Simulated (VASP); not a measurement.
# Cr (Im-3m) in VASP: further runs, part 2 of 2

VASP 6.6.1. Earlier steps stand in the parts before.

## 3. Single point, LDA

The input, INCAR:

```
PREC = Accurate
ENCUT = 520
EDIFF = 1E-7
ISMEAR = 0
SIGMA = 0.05
LREAL = F
LASPH = T
NELM = 80
ALGO = Fast
ISIF = 2
LWAVE = F
LCHARG = F
GGA = CA
NBANDS = 12
```

The input, KPOINTS:

```
regular mesh
0
Gamma
  22 22 22
```

The input, POSCAR:

```
Cr
1.0
   -1.3942323889      1.3942323889      1.3942323889
    1.3942323889     -1.3942323889      1.3942323889
    1.3942323889      1.3942323889     -1.3942323889
Cr
1
Direct
    0.0000000000      0.0000000000      0.0000000000
```

Potentials or basis: VASP PAW LDA potentials, release 64 (Cr_pv).

Run with:

```sh
$ cat potpaw_LDA.64/Cr_pv/POTCAR > POTCAR
$ mpirun -np 1 vasp_std > vasp.out
```

OUTCAR:

```text
PREC = Accurate
   ENCUT = 520
   EDIFF = 1E-7
   ISMEAR = 0
   LREAL = F
   LASPH = T
   NELM = 80
   ISIF = 2
   GGA = CA

 ion  position               nearest neighbor table
   1  0.000  0.000  0.000-

  LATTYP: Found a body centered cubic cell.
 ALAT       =     2.7884647778

  Lattice vectors:

 A1 = (  -1.3942323889,   1.3942323889,   1.3942323889)
 A2 = (   1.3942323889,  -1.3942323889,   1.3942323889)
 A3 = (   1.3942323889,   1.3942323889,  -1.3942323889)

Analysis of symmetry for initial positions (statically):
=====================================================================
 Subroutine PRICEL returns:
 Original cell was already a primitive cell.

 Routine SETGRP: Setting up the symmetry group for a
 body centered cubic supercell.

 Subroutine GETGRP returns: Found 48 space group operations
 (whereof 48 operations were pure point group operations)
 out of a pool of 48 trial point group operations.

The static configuration has the point symmetry O_h .

Analysis of symmetry for dynamics (positions and initial velocities):
=====================================================================
 Subroutine PRICEL returns:
 Original cell was already a primitive cell.

 Routine SETGRP: Setting up the symmetry group for a
 body centered cubic supercell.

 Subroutine GETGRP returns: Found 48 space group operations
 (whereof 48 operations were pure point group operations)
 out of a pool of 48 trial point group operations.

The dynamic configuration has the point symmetry O_h .

 Subroutine INISYM returns: Found 48 space group operations
 (whereof 48 operations are pure point group operations),
 and found     1 'primitive' translations

----------------------------------------------------------------------------------------

                                     Primitive cell

  volume of cell :      10.8409

  direct lattice vectors                    reciprocal lattice vectors
    -1.394232389  1.394232389  1.394232389     0.000000000  0.358620273  0.358620273
     1.394232389 -1.394232389  1.394232389     0.358620273  0.000000000  0.358620273
     1.394232389  1.394232389 -1.394232389     0.358620273  0.358620273  0.000000000

  length of vectors
     2.414881335  2.414881335  2.414881335     0.507165654  0.507165654  0.507165654

  position of ions in fractional coordinates (direct lattice)
     0.000000000  0.000000000  0.000000000

  ion indices of the primitive-cell ions
   primitive index   ion index
                 1           1

----------------------------------------------------------------------------------------

 KPOINTS: regular mesh

Automatic generation of k-mesh.
 Grid dimensions read from file:
 generate k-points for:   22   22   22

 Generating k-lattice:

  Cartesian coordinates                     Fractional coordinates (reciprocal lattice)
     0.000000000  0.016300922  0.016300922     0.045454545  0.000000000  0.000000000
     0.016300922  0.000000000  0.016300922     0.000000000  0.045454545  0.000000000
     0.016300922  0.016300922  0.000000000     0.000000000  0.000000000  0.045454545

  Length of vectors
     0.023052984  0.023052984  0.023052984

  Shift w.r.t. Gamma in fractional coordinates (k-lattice)
     0.000000000  0.000000000  0.000000000

 Subroutine IBZKPT returns following result:
 ===========================================

 Found    328 irreducible k-points:

 Following reciprocal coordinates:
            Coordinates               Weight
  0.000000  0.000000  0.000000      1.000000
  0.045455  0.000000  0.000000     12.000000
  0.090909  0.000000  0.000000     12.000000
  0.136364  0.000000  0.000000     12.000000
  0.181818  0.000000  0.000000     12.000000
  0.227273  0.000000  0.000000     12.000000
[... 16 lines left out ...]
  0.090909  0.090909  0.000000     24.000000
  0.136364  0.090909  0.000000     48.000000
 [... further k-points ...]
   k-points           NKPTS =    328   k-points in BZ     NKDIM =    328   number of bands    NBANDS=     12
   number of dos      NEDOS =    301   number of ions     NIONS =      1
   total plane-waves  NPLWV =   5832
   dimension x,y,z NGX =    18 NGY =   18 NGZ =   18
   dimension x,y,z NGXF=    36 NGYF=   36 NGZF=   36
   ions per type =               1
   NGX,Y,Z   is equivalent  to a cutoff of  12.39, 12.39, 12.39 a.u.
   NGXF,Y,Z  is equivalent  to a cutoff of  24.78, 24.78, 24.78 a.u.
 SYSTEM =  unknown system
   PREC   = accura    normal or accurate (medium, high low for compatibility)
   ISTART =      0    job   : 0-new  1-cont  2-samecut
   ICHARG =      2    charge: 1-file 2-atom 10-const
   ISPIN  =      1    spin polarized calculation?
   LNONCOLLINEAR =      F non collinear calculations
   LSORBIT =      F    spin-orbit coupling
   LASPH  =      T    aspherical Exc in radial PAW
   ENCUT  =  520.0 eV  38.22 Ry    6.18 a.u.   4.49  4.49  4.49*2*pi/ulx,y,z
   NELM   =     80;   NELMIN=  2; NELMDL= -5     # of ELM steps
   EDIFF  = 0.1E-06   stopping-criterion for ELM
   LREAL  =      F    real-space projection
   EDIFFG = 0.1E-05   stopping-criterion for IOM
   NSW    =      0    number of steps for IOM
   IBRION =     -1    ionic relax: 0-MD 1-quasi-New 2-CG
   NFREE  =      0    steps in history (QN), initial steepest desc. (CG)
   ISIF   =      2    stress and relaxation
   ISYM   =      2    0-nonsym 1-usesym 2-fastsym
   POTIM  = 0.5000    time-step for ionic-motion
   TEBEG  =    0.0;   TEEND  =   0.0 temperature during run
   PSTRESS=    0.0 pullay stress
   NELECT =      12.0000    total number of electrons
   NUPDOWN=      -1.0000    fix difference up-down
   EMIN   =  10.00;   EMAX   =-10.00  energy-range for DOS
   EFERMI =   0.00;   METHOD = LEGACY
   ISMEAR =     0;   SIGMA  =   0.05  broadening in eV -4-tet -1-fermi 0-gaus
   EFERMI_NEDOS =   21; number of points for ismear=-14 and -15
   IALGO  =     68    algorithm
   IMIX   =      4    mixing-type and parameters
     AMIX     =   0.40;   BMIX     =  1.00
     AMIX_MAG =   1.60;   BMIX_MAG =  1.00
  volume/ion in A,a.u.               =      10.84        73.16
  Fermi-wavevector in a.u.,A,eV,Ry     =   1.693480  3.200213 39.019803  2.867875
  Thomas-Fermi vector in A             =   2.774878
   LORBIT       =      0    0 simple, 1 ext, 2 COOP (PROOUT), +10 PAW based schemes
   GGA     = CA    functional components
   LHFCALC =     F    Hartree Fock is set to
   AEXX    =    0.0000 exact exchange contribution
   IVDW    =     0    specifies the selected vdW correction
   LEPSILON=     F    determine dielectric tensor
   LRPA    =     F    only Hartree local field effects (RPA)
 non-spin polarized calculation
 RMM-DIIS sequential band-by-band and
 Gauss-broadening in eV      SIGMA  =   0.05
  energy-cutoff  :      520.00
  volume of cell :       10.84
 maximum number of plane-waves:       321
 NGX is ok and might be reduce to    18
   NGX =  9   NGY =  9   NGZ =  9

 number of electron      12.0000011 magnetization

 Free energy of the ion-electron system (eV)
  ---------------------------------------------------
  ext. energy  EPLUGINS =         0.00000000
  ---------------------------------------------------
  free energy    TOTEN  =       -10.62727796 eV

  energy without entropy =      -10.62600220  energy(sigma->0) =      -10.62664008

 E-fermi :  11.7387     XC(G=0): -14.3778

 val. band max:       11.7274620200   @ k =  -0.1818   0.2273   0.0909
 cond. band min:      11.7458350257   @ k =  -0.4091   0.4545   0.2727
 fundamental gap:      0.0183730057
 Fermi energy:        11.7387131982

 k-point     1 :       0.0000    0.0000    0.0000
  band No.  band energies     occupation
      1     -30.5148      2.00000
      2     -30.5148      2.00000
      3     -30.5148      2.00000
      4       3.7273      2.00000
      5      10.7234      2.00000
      6      10.7234      2.00000
      7      10.7234      2.00000
      8      12.9018      0.00000
      9      12.9018      0.00000
     10      17.1135      0.00000
     11      34.5541      0.00000
     12      34.5541      0.00000
[... 331 lines left out ...]
 k-point    24 :       0.1364    0.0909    0.0000
  band No.  band energies     occupation
      1     -30.9148      2.00000
      2     -30.6170      2.00000
      3     -30.5458      2.00000
      4       5.3926      2.00000
      5      10.1811      2.00000
      6      10.3224      2.00000
      7      12.0144      0.00000
      8      12.4129      0.00000
      9      13.0490      0.00000
     10      17.1134      0.00000
     11      31.6130      0.00000
     12      32.9376      0.00000

 [... further k-points ...]
[... 5 lines left out ...]
  --------------------------------------------------------------------------------------
  -------------------------------------------------------------------------------------
  Total        0.0109911      0.0109911      0.0109911     -0.0000000      0.0000000      0.0000000
  in kB        1.6243686      1.6243686      1.6243686     -0.0000000      0.0000000      0.0000000
  external PRESSURE =       1.6243686 kB  Pullay stress =       0.0000000 kB

 VOLUME and BASIS-vectors are now :
 -----------------------------------------------------------------------------
  energy-cutoff  :      520.00
  volume of cell :       10.84
      direct lattice vectors                 reciprocal lattice vectors
    -1.394232389  1.394232389  1.394232389     0.000000000  0.358620273  0.358620273
     1.394232389 -1.394232389  1.394232389     0.358620273  0.000000000  0.358620273
     1.394232389  1.394232389 -1.394232389     0.358620273  0.358620273  0.000000000

 POSITION                                       TOTAL-FORCE (eV/Angst)
 -----------------------------------------------------------------------------------
      0.00000      0.00000      0.00000        -0.000000     -0.000000      0.000000
 -----------------------------------------------------------------------------------
    total drift:                               -0.000000     -0.000000      0.000000

  FREE ENERGIE OF THE ION-ELECTRON SYSTEM (eV)
  ---------------------------------------------------
  free  energy   TOTEN  =       -10.6272779564 eV

  energy  without entropy=      -10.6260021969  energy(sigma->0) =      -10.62664008
```

OSZICAR:

```text
N       E                     dE             d eps       ncg     rms          rms(c)
DAV:   1     0.777005924692E+02    0.77701E+02   -0.70634E+03  7988   0.121E+03
DAV:   2    -0.110608940573E+02   -0.88761E+02   -0.85055E+02  8080   0.297E+02
DAV:   3    -0.122866966483E+02   -0.12258E+01   -0.12213E+01  8536   0.418E+01
DAV:   4    -0.122927010315E+02   -0.60044E-02   -0.60043E-02  8428   0.292E+00
DAV:   5    -0.122927696348E+02   -0.68603E-04   -0.68605E-04  8432   0.288E-01    0.119E+01
RMM:   6    -0.106673614167E+02    0.16254E+01   -0.37975E+00  8464   0.232E+01    0.143E+00
RMM:   7    -0.106420532673E+02    0.25308E-01   -0.61041E-02  8712   0.305E+00    0.810E-01
RMM:   8    -0.106275569939E+02    0.14496E-01   -0.83342E-03  9034   0.112E+00    0.191E-01
RMM:   9    -0.106272465087E+02    0.31049E-03   -0.19785E-03  9092   0.662E-01    0.183E-02
RMM:  10    -0.106272713236E+02   -0.24815E-04   -0.22548E-04  9433   0.227E-01    0.900E-03
RMM:  11    -0.106272772854E+02   -0.59618E-05   -0.40535E-05  9542   0.966E-02    0.652E-03
RMM:  12    -0.106272775887E+02   -0.30332E-06   -0.12777E-05  9499   0.510E-02    0.212E-03
RMM:  13    -0.106272779071E+02   -0.31837E-06   -0.36616E-06  7980   0.239E-02    0.959E-04
RMM:  14    -0.106272779564E+02   -0.49280E-07   -0.50770E-07  5899   0.727E-03
   1 F= -.10627278E+02 E0= -.10626640E+02  d E =-.127576E-02
```

Wall time 52 s (1 thread of AMD EPYC 7R43 (Zen 3), shared host); peak memory 0.11 GiB.

What came out:

| Property | Result |
| --- | --- |
| Free energy | -10.6273 eV |
| Pressure | 0.2 GPa |
| Band gap on the k mesh | zero (band 6 reaches 14.43 eV, above the bottom of band 7 at 10.72 eV) |

Caveat: the run has no spin polarisation.

## 4. Single point, LDA (volume scaled by 1.020)

The input, INCAR:

```
SYSTEM = Cr
ALGO = Fast
EDIFF = 1E-6
ENCUT = 520
GGA = CA
ISIF = 2
ISMEAR = 0
LASPH = .True.
LCHARG = .True.
LELF = .True.
LREAL = .False.
LVHAR = .True.
LWAVE = .False.
NBANDS = 12
NELM = 80
PREC = Accurate
SIGMA = 0.05
```

The input, KPOINTS:

```
k-points
0
Gamma
  22 22 22
  0 0 0
```

The input, POSCAR:

```
Cr
1.0
   -1.4034659851      1.4034659851      1.4034659851
    1.4034659851     -1.4034659851      1.4034659851
    1.4034659851      1.4034659851     -1.4034659851
Cr
1
Direct
    0.0000000000      0.0000000000      0.0000000000
```

Run with:

```sh
$ cat potpaw_LDA.64/Cr_pv/POTCAR > POTCAR
$ mpirun -np 1 vasp_std > vasp.out
```

Wall time 51 s (1 thread of AMD EPYC 7R43 (Zen 3), shared host); peak memory 0.11 GiB.

Results (log left out):

| Property | Result |
| --- | --- |
| Free energy | -10.6235 eV |
| Pressure | -5.6 GPa |
| Band gap on the k mesh | zero (band 6 reaches 14.05 eV, above the bottom of band 7 at 10.45 eV) |

Levels at points of the mesh, in eV from the Fermi level:
```tsv
k point	band 2	band 3	band 4	band 5	band 6	band 7	band 8	band 9	band 10	band 11
(0.00, 0.00, 0.00)	-42.28	-42.28	-7.95	-0.99	-0.99	-0.99	1.13	1.13	5.36	22.66
(0.50, 0.00, 0.00)	-42.62	-42.29	-4.67	-2.63	1.16	1.32	1.50	3.04	5.36	10.48
(0.50, 0.50, 0.50)	-43.02	-43.02	-4.64	-4.64	2.61	2.61	2.61	5.36	11.01	11.01
```

Caveat: the run has no spin polarisation. Spin polarisation is off, so any magnetic state and its effect on volume and gap are missing.

## 5. Single point, LDA (volume scaled by 1.040)

The input, INCAR:

```
SYSTEM = Cr
PREC = Accurate ; ENCUT = 520
EDIFF = 1E-7 ; ISMEAR = 0
SIGMA = 0.05 ; LREAL = .FALSE.
LASPH = .TRUE. ; NELM = 100
ALGO = Normal ; ISIF = 2
LWAVE = .FALSE. ; LCHARG = .FALSE.
GGA = CA ; NBANDS = 12
```

The input, KPOINTS:

```
regular mesh
0
G
  22 22 22
  0 0 0
```

The input, POSCAR:

```
Cr
1.0
   -1.4125796559      1.4125796559      1.4125796559
    1.4125796559     -1.4125796559      1.4125796559
    1.4125796559      1.4125796559     -1.4125796559
Cr
1
Direct
    0.0000000000      0.0000000000      0.0000000000
```

Run with:

```sh
$ cat potpaw_LDA.64/Cr_pv/POTCAR > POTCAR
$ mpirun -np 1 vasp_std > vasp.out
```

It took 51 s on 1 thread of AMD EPYC 7R43 (Zen 3), shared host; peak memory 0.11 GiB.

The run converged. Its results:

```yaml
Free_energy: -10.6124 eV
Pressure: -10.9 GPa
Band_gap_on_the_k_mesh: zero (band 6 reaches 13.70 eV, above the bottom of band 7 at 10.19 eV)
```

Levels at points of the mesh, in eV from the Fermi level:
```
           k point  band 2  band 3  band 4  band 5  band 6  band 7  band 8  band 9  band 10  band 11
(0.00, 0.00, 0.00)  -42.31  -42.31   -7.88   -0.96   -0.96   -0.96    1.11    1.11     5.35    22.52
(0.50, 0.00, 0.00)  -42.63  -42.32   -4.57   -2.56    1.13    1.26    1.46    2.95     5.34    10.23
(0.50, 0.50, 0.50)  -43.01  -43.01   -4.51   -4.51    2.54    2.54    2.54    5.35    10.82    10.82
```

Caveat: the run has no spin polarisation. Spin polarisation is off, so any magnetic state and its effect on volume and gap are missing.

## 6. The runs side by side

| cell | gap on the mesh (eV) | pressure (GPa) |
| --- | --- | --- |
| a = 2.415 Å, angles 109.5°, 1 atom | none | 0.2 |
| a = 2.431 Å, angles 109.5°, 1 atom | none | -5.6 |
| a = 2.447 Å, angles 109.5°, 1 atom | none | -10.9 |

Alike in all rows: task single point; level LDA; potentials or basis VASP PAW LDA potentials, release 64 (Cr_pv); no spin polarisation; k mesh 22 × 22 × 22; cutoff (eV) 520; smearing gaussian 0.05 eV.

Caveats: the run has no spin polarisation.

Absolute energies hang on the potentials; compare differences alone.
